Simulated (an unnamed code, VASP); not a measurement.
Two plane-wave programs on C

```
CELL_PARAMETERS angstrom
2.43149 0.00000 0.00000
-1.21575 2.10573 0.00000
0.00000 0.00000 8.59787
ATOMIC_POSITIONS crystal
C 0.00000 0.00000 0.09440
C 0.00000 0.00000 0.59440
C 0.00000 0.00000 0.40560
C 0.00000 0.00000 0.90560
C 0.33333 0.66667 0.15441
C 0.66667 0.33333 0.65441
C 0.33333 0.66667 0.34559
C 0.66667 0.33333 0.84559
```

Change from the starting cell: mode 21 frozen in at +0.012 Å, strain +e along z and -e/2 along x and y +0.0467.

Alike in both runs: task single point; functional LDA; k mesh 12 × 12 × 4; occupations gaussian, width 0.05 eV; no spin polarisation.

|  | VASP | unnamed code |
| --- | --- | --- |
| version | VASP 6.6.1 | unnamed code |
| potentials or method | VASP PAW LDA potentials, release 64 (C), cutoff 520 eV | scalar-relativistic, plane waves, PAW |
| valence electrons in the cell | 32 | 32 |

VASP gave:

```
gap on the k mesh at the Fermi level (eV)                     : 3.35
least direct gap on the mesh (eV)                             : 3.35
pressure (GPa)                                                : 6.8
traceless stress, the component that is largest in VASP (GPa) : -55.34
rms of the force components (eV/Å)                            : 0.391
```

**Question.** Which values does the unnamed code return?

**Answer.** gap on the k mesh at the Fermi level (eV): 3.35; least direct gap on the mesh (eV): 3.35; pressure (GPa): 5.1; traceless stress, the component that is largest in VASP (GPa): -54.96; rms of the force components (eV/Å): 0.373.

LDA's correlation is that of Perdew and Zunger in VASP and of Perdew and Wang (1992) in the unnamed code. Atom by atom the forces differ by 0.018 eV/Å (rms over components).

Time and hardware:

- unnamed code: 4.2 s of wall time on 2 threads of an Arm Neoverse N1, started by `dft run input.yaml --threads 2 --pin off --max-ram 4096MiB --backend cpu --events-out ev --progress --plain --runs-dir out`.

Each time is that of a single run on a host shared with other jobs, which can slow it. A run may also have computed things that aren't shown. The unnamed code was a development build.
